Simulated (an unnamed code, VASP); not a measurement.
## Al2GaN3 in VASP and in the unnamed code

File INCAR:

```
PREC = Accurate
ENCUT = 520
EDIFF = 1E-6
ISMEAR = 0
SIGMA = 0.01
LREAL = False
LASPH = True
NELM = 80
ALGO = Normal
ISIF = 2
LWAVE = False
LCHARG = False
GGA = PE
NBANDS = 26
```

File KPOINTS:

```
regular mesh
0
Gamma
  10 10 10
```

POSCAR

```
Al2GaN3
1.0
   -1.4335291937      1.4335291937      6.0921033830
    1.4335291937     -1.4335291937      6.0921033830
    1.4335291937      1.4335291937     -6.0921033830
Al N Ga
2 3 1
Direct
    0.8322776003      0.8322776003      0.0000000000
    0.1677223997      0.1677223997      0.0000000000
    0.6696046422      0.6696046422      0.0000000000
    0.0000000000      0.0000000000      0.0000000000
    0.3303953578      0.3303953578      0.0000000000
    0.5000000000      0.5000000000      0.0000000000
```

Input for the unnamed code:

```yaml
crystal:
  lattice:
    - [-1.4335291937, 1.4335291937, 6.092103383]
    - [1.4335291937, -1.4335291937, 6.092103383]
    - [1.4335291937, 1.4335291937, -6.092103383]
  atoms:
    - { symbol: Al, position: [0.8322776003, 0.8322776003, 0.0] }
    - { symbol: "N", position: [0.6696046422, 0.6696046422, 0.0] }
    - { symbol: Al, position: [0.1677223997, 0.1677223997, 0.0] }
    - { symbol: "N", position: [0.0, 0.0, 0.0] }
    - { symbol: Ga, position: [0.5, 0.5, 0.0] }
    - { symbol: "N", position: [0.3303953578, 0.3303953578, 0.0] }
kpoints:
  mp_grid: { grid: [10, 10, 10] }
hamiltonian:
  xc: pbe
scf:
  occupations: { method: fixed }
  n_extra_bands: 5
output:
  forces: true
  stress: true
  eigenvalues: true
```

Alike in both runs: task single point; functional PBE; k mesh 10 × 10 × 10; no spin polarisation.

|  | VASP | unnamed code |
| --- | --- | --- |
| version | VASP 6.6.1 | unnamed code |
| potentials or method | VASP PAW PBE potentials, release 64 (Al, N, Ga_d) | plane waves, PAW |
| plane-wave cutoff (eV) | 520 | 420 |
| occupations | gaussian, width 0.01 eV | fixed |
| valence electrons in the cell | 34 | 34 |

VASP gave:

```
gap on the k mesh at the Fermi level (eV) : 2.97
pressure (GPa)                            : 17.0
rms of the force components (eV/Å)        : 0.014
```

Q: What did the unnamed code give for the same quantities?

A: gap on the k mesh at the Fermi level (eV): 2.98; pressure (GPa): 16.8; rms of the force components (eV/Å): 0.016.

Time and hardware:

- unnamed code: 3.2 s of wall time on 2 threads of an Arm Neoverse V2, started by `dft run input.yaml --threads 2 --pin off --max-ram 3686MiB --backend cpu --events-out ev --progress --plain --runs-dir out`.

Each time is that of a single run on a shared host, so it is rough. A run may also have computed things that aren't shown. The unnamed code was a development build. These times show the scale of the cost.
